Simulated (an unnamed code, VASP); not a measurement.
# One calculation of SrTiO3, two programs

Contents of INCAR:

```
SYSTEM = SrTiO3
ALGO = Normal
EDIFF = 1E-6
ENCUT = 520
GGA = PE
ISIF = 2
ISMEAR = 0
LASPH = .TRUE.
LCHARG = .TRUE.
LELF = .TRUE.
LREAL = .FALSE.
LVHAR = .TRUE.
LWAVE = .FALSE.
NBANDS = 28
NELM = 60
PREC = Accurate
SIGMA = 0.05
```

The input KPOINTS:

```
k-points
0
G
  8 8 8
  0 0 0
```

File POSCAR:

```
SrTiO3
1.0
    3.9364094381      0.0000000000      0.0000000000
    0.0000000000      3.9364094381      0.0000000000
    0.0000000000      0.0000000000      3.9364094381
Sr Ti O
1 1 3
Direct
   -0.0332375271      0.0000000000      0.0000000000
    0.5568055641      0.5000000000      0.5000000000
   -0.0042637416      0.5000000000      0.5000000000
    0.5081685038      0.0000000000      0.5000000000
    0.5081685038      0.5000000000      0.0000000000
```

Input for the unnamed code:

```yaml
crystal:
  lattice:
    - [3.9364094381, 0.0, 0.0]
    - [0.0, 3.9364094381, 0.0]
    - [0.0, 0.0, 3.9364094381]
  atoms:
    - { symbol: Sr, position: [-0.0332375271, 0.0, 0.0] }
    - { symbol: Ti, position: [0.5568055641, 0.5, 0.5] }
    - { symbol: O, position: [-0.0042637416, 0.5, 0.5] }
    - { symbol: O, position: [0.5081685038, 0.0, 0.5] }
    - { symbol: O, position: [0.5081685038, 0.5, 0.0] }
basis:
  ecutwfc: 520.0
kpoints:
  mp_grid: { grid: [8, 8, 8] }
hamiltonian:
  xc: pbe
  pseudopotentials: { kind: paw, paw: { folder: soft_1 } }
scf:
  occupations: { method: gaussian, width: 0.05 }
output:
  forces: true
  stress: true
  eigenvalues: true
```

Change from the starting cell: mode 1 frozen in at -0.077 Å and mode 7 at -0.173 Å (largest displacements).

Alike in both runs: task single point; functional PBE; k mesh 8 × 8 × 8; occupations gaussian, width 0.05 eV; no spin polarisation.

|  | VASP | unnamed code |
| --- | --- | --- |
| version | VASP 6.6.1 | unnamed code |
| potentials or method | VASP PAW PBE potentials, release 64 (Sr_sv, Ti_sv, O) | scalar-relativistic, plane waves, PAW |
| plane-wave cutoff (eV) | 520 | 520 |
| valence electrons in the cell | 40 | 40 |

VASP gave:

| Quantity | Value |
| --- | --- |
| gap on the k mesh at the Fermi level (eV) | 1.88 |
| least direct gap on the mesh (eV) | 2.50 |
| pressure (GPa) | 6.0 |
| traceless stress, the component that is largest in VASP (GPa) | 5.89 |
| rms of the force components (eV/Å) | 0.903 |

Task: What did the unnamed code give for the same quantities?

Result: gap on the k mesh at the Fermi level (eV): 1.92; least direct gap on the mesh (eV): 2.53; pressure (GPa): 5.3; traceless stress, the component that is largest in VASP (GPa): 5.70; rms of the force components (eV/Å): 0.854.

Atom by atom the forces differ by 0.051 eV/Å (rms over components). With one functional, cell and mesh, what is left measures potentials, basis and numerics.

Time and hardware:

- unnamed code: 16 s of wall time on 2 threads of an Arm Neoverse N1, started by `dft run input.yaml --threads 2 --pin off --max-ram 4096MiB --backend cpu --events-out ev --progress --plain --runs-dir out`.

Each time is that of a single run on a shared host, so it is rough. A run may also have computed things that aren't shown. The unnamed code was a development build.
